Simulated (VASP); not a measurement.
Set up this calculation in VASP 6.6.1, as the native input.

* Task: single point
* Functional: PBE
* Potentials or basis: VASP PAW PBE potentials, release 64 (Cl)
* Cutoff: 520 eV
* k mesh: 18 × 18 × 18
* Occupations: fermi-dirac, width 0.05 eV
* Spin: no spin polarisation
* Dipole correction: no
* Further INCAR settings: ALGO = Normal; EDIFF = 1e-06; NBANDS = 10

The structure of Cl lies in POSCAR:

```
Cl
1.0
    2.8364192157      0.0000000000      0.0000000000
    0.0000000000      2.8364192157      0.0000000000
    0.0000000000      0.0000000000      2.8364192157
Cl
1
Direct
    0.0000000000      0.0000000000      0.0000000000
```

These files were run (other wordings do the same):

INCAR

```
SYSTEM = Cl
PREC     = Accurate       ! precision mode
ENCUT    = 520            ! plane-wave cutoff, eV
EDIFF    = 1E-6           ! SCF threshold, eV
ISMEAR   = -1             ! smearing method
SIGMA    = 0.05           ! smearing width, eV
LREAL    = .False.        ! projectors in reciprocal space
LASPH    = .True.         ! aspherical terms in the spheres
NELM     = 100            ! most SCF steps
ALGO     = Normal         ! electronic algorithm
ISIF     = 2              ! what is computed and relaxed
LWAVE    = .False.        ! write WAVECAR
LCHARG   = .True.         ! write CHGCAR
GGA      = PE             ! functional
LELF     = .True.         ! ELF
LVHAR    = .True.       
NBANDS   = 10             ! bands
```

KPOINTS

```
Automatic mesh
0
Gamma
  18 18 18
  0 0 0
```

Potentials or basis: VASP PAW PBE potentials, release 64 (Cl).

Command:

```bash
$ cat potpaw_PBE.64/Cl/POTCAR > POTCAR
$ mpirun -np 1 vasp_std > vasp.out
```

Results of the run:

| Item | Value |
| --- | --- |
| Pressure | 0.8 GPa |
| Band gap on the k mesh | zero (an odd number of electrons rules out a gap without spin polarisation) |

Caveat: an odd number of electrons without spin polarisation forces a metal; a magnetic or distorted state may lie lower.

Wall time 18 s on 1 thread of Intel(R) Xeon(R) Platinum 8259CL CPU @ 2.50GHz (Skylake/Cascade Lake), with other jobs on the host, peak memory 0.16 GiB.
